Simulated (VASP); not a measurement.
# CoPt2O2 in VASP: settings compared, part 2 of 2

VASP 6.6.1. Earlier steps stand in the parts before.

## Step 5: Single point, PBEsol

Input file INCAR:

```
PREC = Accurate
ENCUT = 520
EDIFF = 1E-6
ISMEAR = 0
SIGMA = 0.1
LREAL = F
LASPH = T
NELM = 80
ALGO = Normal
ISIF = 2
LWAVE = F
LCHARG = F
GGA = PS
NBANDS = 28
```

Input file KPOINTS:

```
regular mesh
0
Gamma
  12 12 1
```

Input file POSCAR:

```
CoPt2O2
1.0
    2.8101831225      0.0000000000      0.0000000000
   -1.4050915612      2.4336899733      0.0000000000
    0.0000000000      0.0000000000     20.8988731690
Pt O Co
2 2 1
Direct
    0.6666666667      0.3333333333      0.3588710233
    0.3333333333      0.6666666667      0.6411289767
    0.6666666667      0.3333333333      0.4539101518
    0.3333333333      0.6666666667      0.5460898482
    0.0000000000      0.0000000000      0.5000000000
```

Potentials or basis: VASP PAW PBE potentials, release 64 (Pt, O, Co).

On the command line:

```bash
cat potpaw_PBE.64/Pt/POTCAR potpaw_PBE.64/O/POTCAR potpaw_PBE.64/Co/POTCAR > POTCAR
mpirun -np 1 vasp_std > vasp.out
```

OUTCAR:

```text
PREC = Accurate
   ENCUT = 520
   EDIFF = 1E-6
   ISMEAR = 0
   LREAL = F
   LASPH = T
   NELM = 80
   ISIF = 2
   GGA = PS

 ion  position               nearest neighbor table
   1  0.667  0.333  0.359-   3 1.99
   2  0.333  0.667  0.641-   4 1.99
   3  0.667  0.333  0.454-   5 1.89   5 1.89   5 1.89   1 1.99
   4  0.333  0.667  0.546-   5 1.89   5 1.89   5 1.89   2 1.99
   5  0.000  0.000  0.500-   3 1.89   4 1.89   4 1.89   3 1.89   3 1.89   4 1.89

  LATTYP: Found a hexagonal cell.
 ALAT       =     2.8101831225
 C/A-ratio  =     7.4368367676

  Lattice vectors:

 A1 = (   2.8101831225,   0.0000000000,   0.0000000000)
 A2 = (  -1.4050915612,   2.4336899733,   0.0000000000)
 A3 = (   0.0000000000,   0.0000000000,  20.8988731690)

Analysis of symmetry for initial positions (statically):
=====================================================================
 Subroutine PRICEL returns:
 Original cell was already a primitive cell.

[... 166 lines left out ...]
  free energy    TOTEN  =       -32.89385187 eV

  energy without entropy =      -32.85877950  energy(sigma->0) =      -32.87631568

 E-fermi :   0.3233     XC(G=0):  -6.0066

 val. band max:        0.3170317237   @ k =   0.2500   0.1667   0.0000
 cond. band min:       0.3245715159   @ k =   0.3333   0.1667   0.0000
 fundamental gap:      0.0075397922
 Fermi energy:         0.3232951187

 k-point     1 :       0.0000    0.0000    0.0000
  band No.  band energies     occupation
      1     -21.3195      2.00000
      2     -19.6215      2.00000
      3      -8.8860      2.00000
      4      -6.8211      2.00000
      5      -6.5395      2.00000
      6      -6.2933      2.00000
[... 578 lines left out ...]
     27       7.9889      0.00000
     28       8.0282      0.00000

------------------------ aborting loop because EDIFF is reached ----------------------------------------

  FORCE on cell =-STRESS in cart. coord.  units (eV):
  Direction    XX          YY          ZZ          XY          YZ          ZX
  --------------------------------------------------------------------------------------
  -------------------------------------------------------------------------------------
  Total       -4.1582365     -4.1582365      4.1952622     -0.0000000      0.0000000      0.0000000
  in kB      -46.6119240    -46.6119239     47.0269649     -0.0000000      0.0000000      0.0000000
  external PRESSURE =     -15.3989610 kB  Pullay stress =       0.0000000 kB

 VOLUME and BASIS-vectors are now :
 -----------------------------------------------------------------------------
  energy-cutoff  :      520.00
  volume of cell :      142.93
      direct lattice vectors                 reciprocal lattice vectors
     2.810183122  0.000000000  0.000000000     0.355848696  0.205449340  0.000000000
    -1.405091561  2.433689973  0.000000000     0.000000000  0.410898681  0.000000000
     0.000000000  0.000000000 20.898873169     0.000000000  0.000000000  0.047849470

 POSITION                                       TOTAL-FORCE (eV/Angst)
 -----------------------------------------------------------------------------------
      1.40509      0.81123      7.50000         0.000000     -0.000000     -0.793376
     -0.00000      1.62246     13.39887        -0.000000      0.000000      0.793376
      1.40509      0.81123      9.48621         0.000000     -0.000000      0.254758
     -0.00000      1.62246     11.41266        -0.000000      0.000000     -0.254758
      0.00000      0.00000     10.44944         0.000000      0.000000     -0.000000
 -----------------------------------------------------------------------------------
    total drift:                                0.000000      0.000000      0.000000

  FREE ENERGIE OF THE ION-ELECTRON SYSTEM (eV)
  ---------------------------------------------------
  free  energy   TOTEN  =       -32.8938518690 eV

  energy  without entropy=      -32.8587795005  energy(sigma->0) =      -32.87631568
```

It took 4.3 min on 1 thread of Intel Xeon 8259CL, shared host; peak memory 0.33 GiB.

Results:

- Free energy: -32.8939 eV
- Largest force: 0.793 eV/Å
- Band gap on the k mesh: zero (an odd number of electrons rules out a gap without spin polarisation)

Forces in eV/Å, atoms in the order of the input:
```
Pt   0.000  0.000 -0.793
Pt   0.000  0.000  0.793
O    0.000  0.000  0.255
O    0.000  0.000 -0.255
Co   0.000  0.000  0.000
```

Caveat: there is no dipole correction, which matters where the two faces differ; the PAW data sets were made with another functional, which shifts forces and pressure a little; spin-orbit coupling is left out, which moves the levels of the heavy elements; an odd number of electrons without spin polarisation forces a metal; a magnetic or distorted state may lie lower; the run has no spin polarisation.

## Step 6: Single point, PBE

Input file INCAR:

```
SYSTEM = CoPt2O2
PREC     = Accurate       ! precision mode
ENCUT    = 520            ! plane-wave cutoff, eV
EDIFF    = 1E-7           ! SCF threshold, eV
ISMEAR   = 0              ! smearing method
SIGMA    = 0.1            ! smearing width, eV
LREAL    = .FALSE.        ! projectors in reciprocal space
LASPH    = .TRUE.         ! aspherical terms in the spheres
NELM     = 60             ! most SCF steps
ALGO     = Normal         ! electronic algorithm
ISIF     = 2              ! what is computed and relaxed
LWAVE    = .FALSE.        ! write WAVECAR
LCHARG   = .FALSE.        ! write CHGCAR
LDIPOL   = .TRUE.       
IDIPOL   = 3            
DIPOL    = 0.5 0.5 0.500
GGA      = PE             ! functional
NBANDS   = 28             ! bands
```

Input file KPOINTS:

```
regular mesh
0
G
  12 12 1
  0 0 0
```

POSCAR is that of step 5.

Potentials or basis: VASP PAW PBE potentials, release 64 (Pt, O, Co).

On the command line:

```bash
cat potpaw_PBE.64/Pt/POTCAR potpaw_PBE.64/O/POTCAR potpaw_PBE.64/Co/POTCAR > POTCAR
mpirun -np 1 vasp_std > vasp.out
```

OUTCAR:

```text
SYSTEM = CoPt2O2
   PREC = Accurate
   ENCUT = 520
   EDIFF = 1E-7
   ISMEAR = 0
   LREAL = .FALSE.
   LASPH = .TRUE.
   NELM = 60
   ISIF = 2
   GGA = PE

 ion  position               nearest neighbor table
   1  0.667  0.333  0.359-   3 1.99
   2  0.333  0.667  0.641-   4 1.99
   3  0.667  0.333  0.454-   5 1.89   5 1.89   5 1.89   1 1.99
   4  0.333  0.667  0.546-   5 1.89   5 1.89   5 1.89   2 1.99
   5  0.000  0.000  0.500-   3 1.89   4 1.89   4 1.89   3 1.89   3 1.89   4 1.89

  LATTYP: Found a hexagonal cell.
 ALAT       =     2.8101831225
 C/A-ratio  =     7.4368367676

  Lattice vectors:

 A1 = (   2.8101831225,   0.0000000000,   0.0000000000)
 A2 = (  -1.4050915612,   2.4336899733,   0.0000000000)
 A3 = (   0.0000000000,   0.0000000000,  20.8988731690)

Analysis of symmetry for initial positions (statically):
=====================================================================
 Subroutine PRICEL returns:
 Original cell was already a primitive cell.

 Routine SETGRP: Setting up the symmetry group for a
 hexagonal supercell.

 Subroutine GETGRP returns: Found 12 space group operations
 (whereof 12 operations were pure point group operations)
 out of a pool of 24 trial point group operations.

The static configuration has the point symmetry D_3d.

Analysis of symmetry for dynamics (positions and initial velocities):
=====================================================================
 Subroutine PRICEL returns:
 Original cell was already a primitive cell.

 Routine SETGRP: Setting up the symmetry group for a
 hexagonal supercell.

 Subroutine GETGRP returns: Found 12 space group operations
 (whereof 12 operations were pure point group operations)
 out of a pool of 24 trial point group operations.

The dynamic configuration has the point symmetry D_3d.

 Subroutine INISYM returns: Found 12 space group operations
 (whereof 12 operations are pure point group operations),
 and found     1 'primitive' translations

----------------------------------------------------------------------------------------

                                     Primitive cell

  volume of cell :     142.9298

  direct lattice vectors                    reciprocal lattice vectors
     2.810183122  0.000000000  0.000000000     0.355848696  0.205449340  0.000000000
    -1.405091561  2.433689973  0.000000000     0.000000000  0.410898681  0.000000000
     0.000000000  0.000000000 20.898873169     0.000000000  0.000000000  0.047849470

  length of vectors
     2.810183122  2.810183122 20.898873169     0.410898681  0.410898681  0.047849470

  position of ions in fractional coordinates (direct lattice)
     0.666666667  0.333333333  0.358871023
     0.333333333  0.666666667  0.641128977
     0.666666667  0.333333333  0.453910152
     0.333333333  0.666666667  0.546089848
     0.000000000  0.000000000  0.500000000

  ion indices of the primitive-cell ions
   primitive index   ion index
                 1           1
                 2           2
                 3           3
                 4           4
                 5           5

[... 45 lines left out ...]
  0.333333  0.250000  0.000000     12.000000
  0.333333  0.333333  0.000000      2.000000
   k-points           NKPTS =     19   k-points in BZ     NKDIM =     19   number of bands    NBANDS=     28
   number of dos      NEDOS =    301   number of ions     NIONS =      5
   total plane-waves  NPLWV =  92160
   dimension x,y,z NGX =    24 NGY =   24 NGZ =  160
   dimension x,y,z NGXF=    48 NGYF=   48 NGZF=  320
   ions per type =               2   2   1
   NGX,Y,Z   is equivalent  to a cutoff of  14.20, 14.20, 12.73 a.u.
   NGXF,Y,Z  is equivalent  to a cutoff of  28.40, 28.40, 25.46 a.u.
 SYSTEM =  CoPt2O2
   PREC   = accura    normal or accurate (medium, high low for compatibility)
   ISTART =      0    job   : 0-new  1-cont  2-samecut
   ICHARG =      2    charge: 1-file 2-atom 10-const
   ISPIN  =      1    spin polarized calculation?
   LNONCOLLINEAR =      F non collinear calculations
   LSORBIT =      F    spin-orbit coupling
   LASPH  =      T    aspherical Exc in radial PAW
   ENCUT  =  520.0 eV  38.22 Ry    6.18 a.u.   5.23  5.23 38.86*2*pi/ulx,y,z
   NELM   =     60;   NELMIN=  2; NELMDL= -5     # of ELM steps
   EDIFF  = 0.1E-06   stopping-criterion for ELM
   LREAL  =      F    real-space projection
   EDIFFG = 0.1E-05   stopping-criterion for IOM
   NSW    =      0    number of steps for IOM
   IBRION =     -1    ionic relax: 0-MD 1-quasi-New 2-CG
   NFREE  =      0    steps in history (QN), initial steepest desc. (CG)
   ISIF   =      2    stress and relaxation
   ISYM   =      2    0-nonsym 1-usesym 2-fastsym
   POTIM  = 0.5000    time-step for ionic-motion
   TEBEG  =    0.0;   TEEND  =   0.0 temperature during run
   PSTRESS=    0.0 pullay stress
   NELECT =      41.0000    total number of electrons
   NUPDOWN=      -1.0000    fix difference up-down
   EMIN   =  10.00;   EMAX   =-10.00  energy-range for DOS
   EFERMI =   0.00;   METHOD = LEGACY
   ISMEAR =     0;   SIGMA  =   0.10  broadening in eV -4-tet -1-fermi 0-gaus
   EFERMI_NEDOS =   21; number of points for ismear=-14 and -15
   IALGO  =     38    algorithm
   IMIX   =      4    mixing-type and parameters
     AMIX     =   0.40;   BMIX     =  1.00
     AMIX_MAG =   1.60;   BMIX_MAG =  1.00
  volume/ion in A,a.u.               =      28.59       192.91
  Fermi-wavevector in a.u.,A,eV,Ry     =   1.079680  2.040300 15.860443  1.165710
  Thomas-Fermi vector in A             =   2.215652
   LORBIT       =      0    0 simple, 1 ext, 2 COOP (PROOUT), +10 PAW based schemes
   GGA     = PE    functional components
   LHFCALC =     F    Hartree Fock is set to
   AEXX    =    0.0000 exact exchange contribution
   IVDW    =     0    specifies the selected vdW correction
   LEPSILON=     F    determine dielectric tensor
   LRPA    =     F    only Hartree local field effects (RPA)
 non-spin polarized calculation
 Gauss-broadening in eV      SIGMA  =   0.10
  energy-cutoff  :      520.00
  volume of cell :      142.93
 maximum number of plane-waves:      3876
 NGX is ok and might be reduce to    24
   NGX = 11   NGY = 11   NGZ = 77

 dipolmoment           0.000000      0.000000      0.000000 electrons x Angstroem

 number of electron      41.0000004 magnetization

 dipolmoment           0.000000      0.000000     -0.000000 electrons x Angstroem

 Free energy of the ion-electron system (eV)
  ---------------------------------------------------
  ext. energy  EPLUGINS =         0.00000000
  ---------------------------------------------------
  free energy    TOTEN  =       -30.01298720 eV

  energy without entropy =      -29.97568509  energy(sigma->0) =      -29.99433614

 E-fermi :   0.4792     XC(G=0):  -5.9409

 val. band max:        0.4763197819   @ k =   0.2500   0.1667   0.0000
 cond. band min:       0.4850131260   @ k =   0.3333   0.1667   0.0000
 fundamental gap:      0.0086933442
 Fermi energy:         0.4791936453

 k-point     1 :       0.0000    0.0000    0.0000
  band No.  band energies     occupation
      1     -21.2169      2.00000
      2     -19.5529      2.00000
      3      -8.6631      2.00000
      4      -6.6083      2.00000
      5      -6.3366      2.00000
      6      -6.1035      2.00000
[... 578 lines left out ...]
     27       8.1851      0.00000
     28       8.2255      0.00000

------------------------ aborting loop because EDIFF is reached ----------------------------------------

 vacuum level on the upper side and lower side of the slab       (xc-potential included)        -0.008        -0.008

  FORCE on cell =-STRESS in cart. coord.  units (eV):
  Direction    XX          YY          ZZ          XY          YZ          ZX
  --------------------------------------------------------------------------------------
  -------------------------------------------------------------------------------------
  Total       -0.6504036     -0.6504036      7.0009186     -0.0000000      0.0000000      0.0000000
  in kB       -7.2907258     -7.2907258     78.4770861     -0.0000000      0.0000000      0.0000000
  external PRESSURE =      21.2985448 kB  Pullay stress =       0.0000000 kB

 VOLUME and BASIS-vectors are now :
 -----------------------------------------------------------------------------
  energy-cutoff  :      520.00
  volume of cell :      142.93
      direct lattice vectors                 reciprocal lattice vectors
     2.810183122  0.000000000  0.000000000     0.355848696  0.205449340  0.000000000
    -1.405091561  2.433689973  0.000000000     0.000000000  0.410898681  0.000000000
     0.000000000  0.000000000 20.898873169     0.000000000  0.000000000  0.047849470

 POSITION                                       TOTAL-FORCE (eV/Angst)
 -----------------------------------------------------------------------------------
      1.40509      0.81123      7.50000        -0.000000     -0.000000     -1.255544
     -0.00000      1.62246     13.39887        -0.000000      0.000000      1.255544
      1.40509      0.81123      9.48621        -0.000000      0.000000      0.167948
     -0.00000      1.62246     11.41266         0.000000     -0.000000     -0.167948
      0.00000      0.00000     10.44944        -0.000000      0.000000     -0.000000
 -----------------------------------------------------------------------------------
    total drift:                                0.000000     -0.000000      0.000000

  FREE ENERGIE OF THE ION-ELECTRON SYSTEM (eV)
  ---------------------------------------------------
  free  energy   TOTEN  =       -30.0129872017 eV

  energy  without entropy=      -29.9756850876  energy(sigma->0) =      -29.99433614

 vacuum level on the upper side and lower side of the slab         5.787         5.787
```

Wall time 4.8 min (1 thread of Intel Xeon 8259CL, shared host); peak memory 0.33 GiB.

What came out:

```yaml
Free_energy: -30.0130 eV
Largest_force: 1.256 eV/Å
Band_gap_on_the_k_mesh: zero (an odd number of electrons rules out a gap without spin polarisation)
```

Forces on the atoms (eV/Å):
```
Pt   0.000  0.000 -1.256
Pt   0.000  0.000  1.256
O    0.000  0.000  0.168
O    0.000  0.000 -0.168
Co   0.000  0.000  0.000
```

Caveat: spin-orbit coupling is left out, which moves the levels of the heavy elements; an odd number of electrons without spin polarisation forces a metal; a magnetic or distorted state may lie lower; the run has no spin polarisation. Spin polarisation is off, so any magnetic state and its effect on volume and gap are missing.

## Step 7: Overview

| level | cell | smearing | dipole correction | gap on the mesh (eV) | largest force (eV/Å) |
| --- | --- | --- | --- | --- | --- |
| PBEsol | a = 2.810, b = 2.810, c = 20.899 Å, angles 90.0, 90.0, 120.0°, 5 atoms, atomic positions A | gaussian 0.1 eV | yes | none | 0.79 |
| PBEsol | a = 2.810, b = 2.810, c = 20.899 Å, angles 90.0, 90.0, 120.0°, 5 atoms, atomic positions B | gaussian 0.1 eV | yes | none | 0.01 |
| PBEsol | a = 2.810, b = 2.810, c = 20.899 Å, angles 90.0, 90.0, 120.0°, 5 atoms, atomic positions A | fermi-dirac 0.3 eV | yes | none | 1.00 |
| PBEsol | a = 2.810, b = 2.810, c = 20.899 Å, angles 90.0, 90.0, 120.0°, 5 atoms, atomic positions A | gaussian 0.1 eV | no | none | 0.79 |
| PBE | a = 2.810, b = 2.810, c = 20.899 Å, angles 90.0, 90.0, 120.0°, 5 atoms, atomic positions A | gaussian 0.1 eV | yes | none | 1.26 |

Alike in all rows: task single point; potentials or basis VASP PAW PBE potentials, release 64 (Pt, O, Co); no spin polarisation; k mesh 12 × 12 × 1; cutoff (eV) 520.

Caveats: spin-orbit coupling is left out, which moves the levels of the heavy elements; an odd number of electrons without spin polarisation forces a metal; a magnetic or distorted state may lie lower; the run has no spin polarisation; the PAW data sets were made with another functional, which shifts forces and pressure a little (at least some runs); so wide a smearing shifts energies and pressures (at least some runs); there is no dipole correction, which matters where the two faces differ (at least some runs).

Total energies depend on the potentials used, so only differences within one code and one set of settings carry meaning.

The gap in the log of VASP goes by the Fermi energy; the results here count the filled bands.